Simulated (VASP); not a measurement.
A run of VASP 6.6.1:

Contents of INCAR:

```
SYSTEM = K
ALGO = Normal ; EDIFF = 1E-6
ENCUT = 520 ; GGA = CA
ISIF = 2 ; ISMEAR = -1
LASPH = .True. ; LCHARG = .False.
LREAL = .False. ; LWAVE = .False.
NBANDS = 10 ; NELM = 60
PREC = Accurate ; SIGMA = 0.08
```

Contents of KPOINTS:

```
k-points
0
Gamma
  12 12 12
  0 0 0
```

The input POSCAR:

```
K
1.0
    0.0000000000      3.0931071270      3.0931071270
    3.0931071270      0.0000000000      3.0931071270
    3.0931071270      3.0931071270      0.0000000000
K
1
Direct
    0.0000000000      0.0000000000      0.0000000000
```

Potentials or basis: VASP PAW LDA potentials, release 64 (K_sv).

Run with:

```sh
$ cat potpaw_LDA.64/K_sv/POTCAR > POTCAR
$ mpirun -np 1 vasp_std > vasp.out
```

Hardware: 1 thread of Intel(R) Xeon(R) Platinum 8275CL CPU @ 3.00GHz (Skylake/Cascade Lake), on a shared host.

Task: Estimate the wall time of this run.

Result: Run time: 29 s on 1 thread of Intel(R) Xeon(R) Platinum 8275CL CPU @ 3.00GHz (Skylake/Cascade Lake) (shared host), peak memory 0.18 GiB. Counts: scf iterations 10, k points 72.
